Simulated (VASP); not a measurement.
# O2 in VASP: relaxation of the atoms with PBEsol

Aim: the relaxation of the atoms of O2 with PBEsol.

Everything below comes from runs of VASP 6.6.1. Logs are shortened: lines on timing, memory, paths and dates and some standing lists are left out, and cuts for length are marked.

### 1 The cell of the first run

The cell holds a molecule in a box, 2 atoms: a = 9.000 Å, b = 9.500 Å, c = 10.000 Å, α = 90.00°, β = 90.00°, γ = 90.00°.

### 2 Relaxation of the atoms, PBEsol, collinear spin, ferromagnetic start

INCAR

```
SYSTEM = O
ALGO = Normal ; EDIFF = 1E-7
EDIFFG = -0.03 ; ENCUT = 520
GGA = PS ; IBRION = 2
ISIF = 2 ; ISMEAR = -1
ISPIN = 2 ; LASPH = .TRUE.
LCHARG = .FALSE. ; LORBIT = 11
LREAL = .FALSE. ; LWAVE = .FALSE.
MAGMOM = 1 1 ; NELM = 150
NSW = 80 ; PREC = Accurate
SIGMA = 0.02
```

KPOINTS

```
k-points
0
G
  1 1 1
  0 0 0
```

POSCAR

```
O
1.0
    9.0000000000      0.0000000000      0.0000000000
    0.0000000000      9.5000000000      0.0000000000
    0.0000000000      0.0000000000     10.0000000000
O
2
Direct
    0.5000000000      0.5000000000      0.4385000000
    0.5000000000      0.5000000000      0.5615000000
```

Potentials or basis: VASP PAW PBE potentials, release 64 (O).

Launch:

```console
cat potpaw_PBE.64/O/POTCAR > POTCAR
mpirun -np 1 vasp_gam > vasp.out
```

OUTCAR:

```text
SYSTEM = O
   EDIFF = 1E-7
   EDIFFG = -0.03
   ENCUT = 520
   GGA = PS
   IBRION = 2
   ISIF = 2
   ISMEAR = -1
   ISPIN = 2
   LASPH = .TRUE.
   LORBIT = 11
   LREAL = .FALSE.
   NELM = 150
   NSW = 80
   PREC = Accurate

 ion  position               nearest neighbor table
   1  0.500  0.500  0.438-   2 1.23
   2  0.500  0.500  0.562-   1 1.23

  LATTYP: Found a simple orthorhombic cell.
 ALAT       =     9.0000000000
 B/A-ratio  =     1.0555555556
 C/A-ratio  =     1.1111111111

  Lattice vectors:

 A1 = (   9.0000000000,   0.0000000000,   0.0000000000)
 A2 = (   0.0000000000,   9.5000000000,   0.0000000000)
 A3 = (   0.0000000000,   0.0000000000,  10.0000000000)

Analysis of symmetry for initial positions (statically):
=====================================================================
 Subroutine PRICEL returns:
 Original cell was already a primitive cell.

 Routine SETGRP: Setting up the symmetry group for a
 simple orthorhombic supercell.

 Subroutine GETGRP returns: Found  8 space group operations
 (whereof  8 operations were pure point group operations)
 out of a pool of  8 trial point group operations.

The static configuration has the point symmetry D_2h.

Analysis of symmetry for dynamics (positions and initial velocities):
=====================================================================
 Subroutine PRICEL returns:
 Original cell was already a primitive cell.

 Routine SETGRP: Setting up the symmetry group for a
 simple orthorhombic supercell.

 Subroutine GETGRP returns: Found  8 space group operations
 (whereof  8 operations were pure point group operations)
 out of a pool of  8 trial point group operations.

The dynamic configuration has the point symmetry D_2h.

Analysis of structural, dynamic, and magnetic symmetry:
=====================================================================
 Subroutine PRICEL returns:
 Original cell was already a primitive cell.

 Routine SETGRP: Setting up the symmetry group for a
 simple orthorhombic supercell.

 Subroutine GETGRP returns: Found  8 space group operations
 (whereof  8 operations were pure point group operations)
 out of a pool of  8 trial point group operations.

The overall configuration has the point symmetry D_2h.

 Subroutine INISYM returns: Found  8 space group operations
 (whereof  8 operations are pure point group operations),
 and found     1 'primitive' translations

----------------------------------------------------------------------------------------

                                     Primitive cell

  volume of cell :     855.0000

  direct lattice vectors                    reciprocal lattice vectors
     9.000000000  0.000000000  0.000000000     0.111111111  0.000000000  0.000000000
     0.000000000  9.500000000  0.000000000     0.000000000  0.105263158  0.000000000
     0.000000000  0.000000000 10.000000000     0.000000000  0.000000000  0.100000000

  length of vectors
     9.000000000  9.500000000 10.000000000     0.111111111  0.105263158  0.100000000

  position of ions in fractional coordinates (direct lattice)
     0.500000000  0.500000000  0.438500000
     0.500000000  0.500000000  0.561500000

  ion indices of the primitive-cell ions
   primitive index   ion index
                 1           1
                 2           2

----------------------------------------------------------------------------------------

 KPOINTS: k-points

Automatic generation of k-mesh.
 Grid dimensions read from file:
 generate k-points for:    1    1    1

 Generating k-lattice:

  Cartesian coordinates                     Fractional coordinates (reciprocal lattice)
     0.111111111  0.000000000  0.000000000     1.000000000  0.000000000  0.000000000
     0.000000000  0.105263158  0.000000000     0.000000000  1.000000000  0.000000000
     0.000000000  0.000000000  0.100000000     0.000000000  0.000000000  1.000000000

  Length of vectors
     0.111111111  0.105263158  0.100000000

  Shift w.r.t. Gamma in fractional coordinates (k-lattice)
     0.000000000  0.000000000  0.000000000

 Subroutine IBZKPT returns following result:
 ===========================================

 Found      1 irreducible k-points:

 Following reciprocal coordinates:
            Coordinates               Weight
  0.000000  0.000000  0.000000      1.000000
   k-points           NKPTS =      1   k-points in BZ     NKDIM =      1   number of bands    NBANDS=     11
   number of dos      NEDOS =    301   number of ions     NIONS =      2
   total plane-waves  NPLWV = 403200
   dimension x,y,z NGX =    70 NGY =   72 NGZ =   80
   dimension x,y,z NGXF=   140 NGYF=  144 NGZF=  160
   ions per type =               2
   NGX,Y,Z   is equivalent  to a cutoff of  12.93, 12.60, 13.30 a.u.
   NGXF,Y,Z  is equivalent  to a cutoff of  25.86, 25.20, 26.60 a.u.
 SYSTEM =  O
   PREC   = accura    normal or accurate (medium, high low for compatibility)
   ISTART =      0    job   : 0-new  1-cont  2-samecut
   ICHARG =      2    charge: 1-file 2-atom 10-const
   ISPIN  =      2    spin polarized calculation?
   LNONCOLLINEAR =      F non collinear calculations
   LSORBIT =      F    spin-orbit coupling
   LASPH  =      T    aspherical Exc in radial PAW
   ENCUT  =  520.0 eV  38.22 Ry    6.18 a.u.  16.73 17.66 18.59*2*pi/ulx,y,z
   NELM   =    150;   NELMIN=  2; NELMDL= -5     # of ELM steps
   EDIFF  = 0.1E-06   stopping-criterion for ELM
   LREAL  =      F    real-space projection
   EDIFFG = -.3E-01   stopping-criterion for IOM
   NSW    =     80    number of steps for IOM
   IBRION =      2    ionic relax: 0-MD 1-quasi-New 2-CG
   NFREE  =      1    steps in history (QN), initial steepest desc. (CG)
   ISIF   =      2    stress and relaxation
   ISYM   =      2    0-nonsym 1-usesym 2-fastsym
   POTIM  = 0.5000    time-step for ionic-motion
   TEBEG  =    0.0;   TEEND  =   0.0 temperature during run
   PSTRESS=    0.0 pullay stress
   NELECT =      12.0000    total number of electrons
   NUPDOWN=      -1.0000    fix difference up-down
   EMIN   =  10.00;   EMAX   =-10.00  energy-range for DOS
   EFERMI =   0.00;   METHOD = LEGACY
   ISMEAR =    -1;   SIGMA  =   0.02  broadening in eV -4-tet -1-fermi 0-gaus
   EFERMI_NEDOS =   21; number of points for ismear=-14 and -15
   IALGO  =     38    algorithm
   IMIX   =      4    mixing-type and parameters
     AMIX     =   0.40;   BMIX     =  1.00
     AMIX_MAG =   1.60;   BMIX_MAG =  1.00
  volume/ion in A,a.u.               =     427.50      2884.91
  Fermi-wavevector in a.u.,A,eV,Ry     =   0.394893  0.746240  2.121703  0.155941
  Thomas-Fermi vector in A             =   1.339966
   LORBIT       =     11    0 simple, 1 ext, 2 COOP (PROOUT), +10 PAW based schemes
   GGA     = PS    functional components
   LHFCALC =     F    Hartree Fock is set to
   AEXX    =    0.0000 exact exchange contribution
   IVDW    =     0    specifies the selected vdW correction
   LEPSILON=     F    determine dielectric tensor
   LRPA    =     F    only Hartree local field effects (RPA)
 conjugate gradient relaxation of ions
 spin polarized calculation
  energy-cutoff  :      520.00
  volume of cell :      855.00
 maximum number of plane-waves:     11510
 NGX is ok and might be reduce to    70

--------------------------------------- Ionic step        1  -------------------------------------------

 number of electron      12.0000001 magnetization       2.0000001

 Free energy of the ion-electron system (eV)
  ---------------------------------------------------
  ext. energy  EPLUGINS =         0.00000000
  ---------------------------------------------------
  free energy    TOTEN  =       -10.27744407 eV

  energy without entropy =      -10.27744407  energy(sigma->0) =      -10.27744407

------------------------ aborting loop because EDIFF is reached ----------------------------------------

  FORCE on cell =-STRESS in cart. coord.  units (eV):
  Direction    XX          YY          ZZ          XY          YZ          ZX
  --------------------------------------------------------------------------------------
  -------------------------------------------------------------------------------------
  Total       -0.0707360     -0.0705195     -0.3335393     -0.0000000      0.0000000      0.0000000
  in kB       -0.1325516     -0.1321459     -0.6250165     -0.0000000      0.0000000      0.0000000
  external PRESSURE =      -0.2965713 kB  Pullay stress =       0.0000000 kB
[... 57 lines left out ...]
  energy  without entropy=      -10.2657189728  energy(sigma->0) =      -10.26571897

--------------------------------------- Ionic step        3  -------------------------------------------

 number of electron      12.0000002 magnetization       2.0000001

 Free energy of the ion-electron system (eV)
  ---------------------------------------------------
  ext. energy  EPLUGINS =         0.00000000
  ---------------------------------------------------
  free energy    TOTEN  =       -10.27774063 eV

  energy without entropy =      -10.27774063  energy(sigma->0) =      -10.27774063

 E-fermi :  -6.2161     XC(G=0):  -0.6372

 val. band max:       -6.7594872564   @ k =   0.0000   0.0000   0.0000
 cond. band min:      -4.4982517728   @ k =   0.0000   0.0000   0.0000
 fundamental gap:      2.2612354837
 Fermi energy:        -6.2160607268

 spin component 1

 k-point     1 :       0.0000    0.0000    0.0000
  band No.  band energies     occupation
      1     -32.4959      1.00000
      2     -20.3497      1.00000
      3     -13.3220      1.00000
      4     -13.2224      1.00000
      5     -13.2224      1.00000
      6      -6.7595      1.00000
      7      -6.7595      1.00000
      8      -0.2735      0.00000
      9       0.9021      0.00000
     10       1.2729      0.00000
     11       1.2859      0.00000
 Fermi energy:        -6.2160607268

 spin component 2

 k-point     1 :       0.0000    0.0000    0.0000
  band No.  band energies     occupation
      1     -31.2369      1.00000
      2     -18.5670      1.00000
      3     -12.3015      1.00000
      4     -11.3842      1.00000
      5     -11.3842      1.00000
      6      -4.4983      0.00000
      7      -4.4982      0.00000
      8      -0.1732      0.00000
      9       1.1355      0.00000
     10       1.3270      0.00000
     11       1.4086      0.00000
[... 27 lines left out ...]
  FREE ENERGIE OF THE ION-ELECTRON SYSTEM (eV)
  ---------------------------------------------------
  free  energy   TOTEN  =       -10.2777406337 eV

  energy  without entropy=      -10.2777406337  energy(sigma->0) =      -10.27774063

 reached required accuracy - stopping structural energy minimisation

 total charge

# of ion       s       p       d       tot
------------------------------------------
    1        1.609   3.281   0.000   4.890
    2        1.609   3.281   0.000   4.890
--------------------------------------------------
tot          3.217   6.563   0.000   9.780

 magnetization (x)

# of ion       s       p       d       tot
------------------------------------------
    1        0.009   0.800   0.000   0.809
    2        0.009   0.800   0.000   0.809
--------------------------------------------------
tot          0.018   1.600   0.000   1.618
```

Wall time 3 min (1 thread of Intel Xeon 6975P-C (Granite Rapids), shared host); peak memory 1 GiB.

Results:

- Free energy: -10.2777 eV
- Energy gained by relaxing: 0.1 meV/atom
- Ionic steps: 3
- Gap between the frontier levels: 2.26 eV
- Net moment: 2.00 μB per cell
- Site moments: O +0.81 μB
- Valence electrons inside the program's atomic spheres: O 4.89

Step by step:
```
step  energy change (eV)  largest force (eV/Å)  pressure (GPa)
   1              0.0000                0.2102           -0.03
   2              0.0117                1.4065            0.09
   3             -0.0003                0.0001           -0.01
```

Final structure:
```xyz
2
Lattice="9.0000 0.0000 0.0000 0.0000 9.5000 0.0000 0.0000 0.0000 10.0000" Properties=species:S:1:pos:R:3 pbc="T T T"
O     4.5000    4.7500    4.3864
O     4.5000    4.7500    5.6136
```

Caveat: the standard files for N, O and F lose accuracy on very short bonds; the PAW data sets were made with another functional, which shifts forces and pressure a little.
